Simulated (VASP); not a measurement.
# LuIO in VASP: single point with RPBE

Aim: the single point of LuIO with RPBE.

Program: VASP 6.6.1. These are calculated values, not measurements. Logs are shortened: lines on timing, memory, paths and dates and some standing lists are left out, and cuts for length are marked.

## (1) The cell of the first run

The cell holds a slab with vacuum, 6 atoms: a = 3.819 Å, b = 3.760 Å, c = 15.976 Å, α = 90.00°, β = 90.00°, γ = 90.41°.

## (2) Single point, RPBE

INCAR

```
PREC = Accurate ; ENCUT = 520
EDIFF = 1E-6 ; ISMEAR = -1
SIGMA = 0.1 ; LREAL = False
LASPH = True ; NELM = 120
ALGO = Normal ; ISIF = 2
LWAVE = False ; LCHARG = False
GGA = RP ; NBANDS = 47
GGA_COMPAT = False ; NELMDL = -8
```

KPOINTS

```
Automatic mesh
0
Gamma
  5 5 1
  0.5 0.5 0
```

POSCAR

```
LuIO
1.0
    3.8188640000      0.0000000000      0.0000000000
   -0.0272090000      3.7601770000      0.0000000000
    0.0000000000      0.0000000000     15.9756400000
Lu I O
2 2 2
Direct
    0.7866780000      0.7845510000      0.4611730000
    0.2540160000      0.2494290000      0.0345670000
    0.2857400000      0.2634860000      0.3490490000
    0.7655590000      0.7554020000      0.1478820000
    0.7902310000      0.2851270000      0.5279320000
    0.2941320000      0.7827420000      0.5255520000
```

Potentials or basis: VASP PAW PBE potentials, release 64 (Lu, I, O).

On the command line:

```console
$ cat potpaw_PBE.64/Lu/POTCAR potpaw_PBE.64/I/POTCAR potpaw_PBE.64/O/POTCAR > POTCAR
$ mpirun -np 1 vasp_std > vasp.out
```

OUTCAR:

```text
PREC = Accurate
   ENCUT = 520
   EDIFF = 1E-6
   ISMEAR = -1
   LREAL = False
   LASPH = True
   NELM = 120
   ISIF = 2
   GGA = RP
   NELMDL = -8

 ion  position               nearest neighbor table
   1  0.787  0.785  0.461-   6 2.14   5 2.16   5 2.16   6 2.19   3 3.17   3 3.19   3 3.26   3 3.28

   2  0.254  0.249  0.035-   4 3.19   4 3.23   4 3.26   4 3.26
   3  0.286  0.263  0.349-   1 3.17   1 3.19   1 3.26   1 3.28
   4  0.766  0.755  0.148-   2 3.19   2 3.23   2 3.26   2 3.26
   5  0.790  0.285  0.528-   1 2.16   1 2.16
   6  0.294  0.783  0.526-   1 2.14   1 2.19

  Warning from LATTYP: Monoclinic adjustment (A1->A3, A2->A1, A3->A2)!
  LATTYP: Found a simple monoclinic cell.
 ALAT       =     3.7602754422
 B/A-ratio  =     4.2485291957
 C/A-ratio  =     1.0155809219
 COS(beta)  =    -0.0072359061

  Lattice vectors:

 A1 = (  -0.0272090000,   3.7601770000,   0.0000000000)
 A2 = (   0.0000000000,   0.0000000000,  15.9756400000)
 A3 = (   3.8188640000,   0.0000000000,   0.0000000000)

Analysis of symmetry for initial positions (statically):
=====================================================================
 Subroutine PRICEL returns:
 Original cell was already a primitive cell.

 Routine SETGRP: Setting up the symmetry group for a
 simple monoclinic supercell.

 Subroutine GETGRP returns: Found  1 space group operations
 (whereof  1 operations were pure point group operations)
 out of a pool of  4 trial point group operations.

The static configuration has the point symmetry C_1 .

Analysis of symmetry for dynamics (positions and initial velocities):
=====================================================================
 Subroutine PRICEL returns:
 Original cell was already a primitive cell.

 Routine SETGRP: Setting up the symmetry group for a
 simple monoclinic supercell.

 Subroutine GETGRP returns: Found  1 space group operations
 (whereof  1 operations were pure point group operations)
 out of a pool of  4 trial point group operations.

The dynamic configuration has the point symmetry C_1 .

 Subroutine INISYM returns: Found  1 space group operations
 (whereof  1 operations are pure point group operations),
 and found     1 'primitive' translations

[... 88 lines left out ...]
   ENCUT  =  520.0 eV  38.22 Ry    6.18 a.u.   7.10  6.99 29.70*2*pi/ulx,y,z
   NELM   =    120;   NELMIN=  2; NELMDL= -8     # of ELM steps
   EDIFF  = 0.1E-05   stopping-criterion for ELM
   LREAL  =      F    real-space projection
   EDIFFG = 0.1E-04   stopping-criterion for IOM
   NSW    =      0    number of steps for IOM
   IBRION =     -1    ionic relax: 0-MD 1-quasi-New 2-CG
   NFREE  =      0    steps in history (QN), initial steepest desc. (CG)
   ISIF   =      2    stress and relaxation
   ISYM   =      2    0-nonsym 1-usesym 2-fastsym
   POTIM  = 0.5000    time-step for ionic-motion
   TEBEG  =    0.0;   TEEND  =   0.0 temperature during run
   PSTRESS=    0.0 pullay stress
   NELECT =      76.0000    total number of electrons
   NUPDOWN=      -1.0000    fix difference up-down
   EMIN   =  10.00;   EMAX   =-10.00  energy-range for DOS
   EFERMI =   0.00;   METHOD = LEGACY
   ISMEAR =    -1;   SIGMA  =   0.10  broadening in eV -4-tet -1-fermi 0-gaus
   EFERMI_NEDOS =   21; number of points for ismear=-14 and -15
   IALGO  =     38    algorithm
   IMIX   =      4    mixing-type and parameters
     AMIX     =   0.40;   BMIX     =  1.00
     AMIX_MAG =   1.60;   BMIX_MAG =  1.00
  volume/ion in A,a.u.               =      38.23       258.02
  Fermi-wavevector in a.u.,A,eV,Ry     =   1.132781  2.140645 17.458884  1.283192
  Thomas-Fermi vector in A             =   2.269482
   LORBIT       =      0    0 simple, 1 ext, 2 COOP (PROOUT), +10 PAW based schemes
   GGA     = RP    functional components
   LHFCALC =     F    Hartree Fock is set to
   AEXX    =    0.0000 exact exchange contribution
   IVDW    =     0    specifies the selected vdW correction
   LEPSILON=     F    determine dielectric tensor
   LRPA    =     F    only Hartree local field effects (RPA)
 non-spin polarized calculation
  energy-cutoff  :      520.00
  volume of cell :      229.40
 maximum number of plane-waves:      6204
   NGX = 15   NGY = 13   NGZ = 59

 number of electron      76.0000014 magnetization

 Free energy of the ion-electron system (eV)
  ---------------------------------------------------
  ext. energy  EPLUGINS =         0.00000000
  ---------------------------------------------------
  free energy    TOTEN  =       -25.48063518 eV

  energy without entropy =      -25.30492139  energy(sigma->0) =      -25.39277828

 E-fermi :   0.0171     XC(G=0):  -6.9146

 val. band max:       -0.0011088415   @ k =  -0.1000   0.1000   0.0000
 cond. band min:       0.0274438018   @ k =   0.1000   0.1000   0.0000
 fundamental gap:      0.0285526433
 Fermi energy:         0.0170672866

 k-point     1 :       0.1000    0.1000    0.0000
  band No.  band energies     occupation
      1     -57.9425      2.00000
      2     -53.8594      2.00000
      3     -28.6904      2.00000
      4     -28.4423      2.00000
      5     -28.4175      2.00000
      6     -24.7640      2.00000
[... 639 lines left out ...]
     46       3.9671      0.00000
     47       4.3725      0.00000

------------------------ aborting loop because EDIFF is reached ----------------------------------------

  FORCE on cell =-STRESS in cart. coord.  units (eV):
  Direction    XX          YY          ZZ          XY          YZ          ZX
  --------------------------------------------------------------------------------------
  -------------------------------------------------------------------------------------
  Total        0.5267933      1.3423709      1.4837534     -0.0613827     -0.3641559     -0.4138751
  in kB        3.6791717      9.3752393     10.3626678     -0.4287023     -2.5432974     -2.8905407
  external PRESSURE =       7.8056929 kB  Pullay stress =       0.0000000 kB

 VOLUME and BASIS-vectors are now :
 -----------------------------------------------------------------------------
  energy-cutoff  :      520.00
  volume of cell :      229.40
      direct lattice vectors                 reciprocal lattice vectors
     3.818864000  0.000000000  0.000000000     0.261857977  0.001894829  0.000000000
    -0.027209000  3.760177000  0.000000000     0.000000000  0.265944928  0.000000000
     0.000000000  0.000000000 15.975640000     0.000000000  0.000000000  0.062595301

 POSITION                                       TOTAL-FORCE (eV/Angst)
 -----------------------------------------------------------------------------------
      2.98287      2.95005      7.36753         0.218227     -0.077733      1.882956
      0.96327      0.93790      0.55223         0.048883      0.027208     -0.188205
      1.08403      0.99075      5.57628         0.010969      0.130685     -0.926275
      2.90301      2.84045      2.36251        -0.037928     -0.022881      0.001775
      3.01003      1.07213      8.43405        -0.005468     -0.045170     -0.401298
      1.10195      2.94325      8.39603        -0.234683     -0.012109     -0.368954
 -----------------------------------------------------------------------------------
    total drift:                               -0.001048      0.000505      0.000783

  FREE ENERGIE OF THE ION-ELECTRON SYSTEM (eV)
  ---------------------------------------------------
  free  energy   TOTEN  =       -25.4806351751 eV

  energy  without entropy=      -25.3049213865  energy(sigma->0) =      -25.39277828
```

OSZICAR:

```text
N       E                     dE             d eps       ncg     rms          rms(c)
[... 28 lines left out ...]
DAV:  29    -0.254809250028E+02    0.11997E-03   -0.10360E-03  1742   0.225E-01    0.191E-01
DAV:  30    -0.254807551801E+02    0.16982E-03   -0.58199E-04  1822   0.203E-01    0.667E-02
DAV:  31    -0.254807181805E+02    0.37000E-04   -0.91621E-05  1800   0.550E-02    0.618E-02
DAV:  32    -0.254806815439E+02    0.36637E-04   -0.47546E-05  1814   0.575E-02    0.528E-02
DAV:  33    -0.254806460989E+02    0.35445E-04   -0.64795E-05  1910   0.553E-02    0.298E-02
DAV:  34    -0.254806397919E+02    0.63071E-05   -0.52724E-05  1614   0.390E-02    0.242E-02
DAV:  35    -0.254806350322E+02    0.47597E-05   -0.25236E-05  2012   0.391E-02    0.167E-02
DAV:  36    -0.254806351751E+02   -0.14285E-06   -0.25039E-06  1290   0.101E-02
   1 F= -.25480635E+02 E0= -.25392778E+02  d E =-.175714E+00
```

stdout:

```text
POSCAR found type information on POSCAR LuI O
 POSCAR found :  3 types and       6 ions
 scaLAPACK will be used
 -----------------------------------------------------------------------------
|                                                                             |
|                                                                             |
|     You enforced a specific xc type in the INCAR file but a different       |
|     I HOPE YOU KNOW WHAT YOU ARE DOING!                                     |
|                                                                             |
 -----------------------------------------------------------------------------

 LDA part: xc-table for (Slater+PW92), standard interpolation
 POSCAR, INCAR and KPOINTS ok, starting setup
 FFT: planning ... GRIDC
 FFT: planning ... GRID_SOFT
 FFT: planning ... GRID
 WAVECAR not read
 entering main loop
```

It took 6.4 min on 1 thread of Intel Xeon 8481C, shared host; peak memory 0.37 GiB.

What came out:

```yaml
Free_energy: -25.4806 eV
Largest_force: 1.897 eV/Å
Band_gap_on_the_k_mesh: zero (bands 38 and 39 overlap by 0.64 eV)
```

Forces in eV/Å, atoms in the order of the input:
```
Lu   0.218 -0.078  1.883
Lu   0.049  0.027 -0.188
I    0.011  0.131 -0.926
I   -0.038 -0.023  0.002
O   -0.005 -0.045 -0.401
O   -0.235 -0.012 -0.369
```

Caveat: there is no dipole correction, which matters where the two faces differ; the PAW data sets were made with another functional, which shifts forces and pressure a little; spin-orbit coupling is left out, which moves the levels of the heavy elements.

The gap in the log of VASP goes by the Fermi energy; the results here count the filled bands.